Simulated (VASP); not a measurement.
Write the native input for VASP 6.6.1 that does the following.

```
Task                   : single point
Functional             : PBE
Potentials or basis    : VASP PAW PBE potentials, release 64 (Al)
Cutoff                 : 400 eV
k mesh                 : 9 × 9 × 4
Occupations            : gaussian, width 0.1 eV
Spin                   : no spin polarisation
Dipole correction      : no
Further INCAR settings : ALGO = Normal; EDIFF = 1e-06; NBANDS = 10
```

The structure of Al lies in POSCAR:

```
Al
1.0
    3.2409078143      0.0000000000      0.0000000000
   -1.6204539071      2.8067084985      0.0000000000
    0.0000000000      0.0000000000     10.1723039500
Al
2
Direct
    0.0000000000      0.0000000000      0.5204416400
    0.0000000000      0.0000000000      0.0204416400
```

These files were run (other wordings do the same):

INCAR

```
ALGO = Normal ; EDIFF = 1E-6
ENCUT = 400 ; GGA = PE
GGA_COMPAT = F ; ISIF = 2
ISMEAR = 0 ; LASPH = T
LCHARG = F ; LREAL = F
LWAVE = F ; NBANDS = 10
NELM = 120 ; PREC = Accurate
SIGMA = 0.1
```

KPOINTS

```
k-points
0
Gamma
  9 9 4
```

Potentials or basis: VASP PAW PBE potentials, release 64 (Al).

Launch:

```console
$ cat potpaw_PBE.64/Al/POTCAR > POTCAR
$ mpirun -np 1 vasp_std > vasp.out
```

Results of the run:

```yaml
Pressure: -5.1 GPa
Band_gap_on_the_k_mesh: zero (bands 3 and 4 overlap by 3.09 eV)
```

It took 21 s on 1 thread of Intel Xeon 8259CL, with other jobs on the host, peak memory 0.18 GiB.
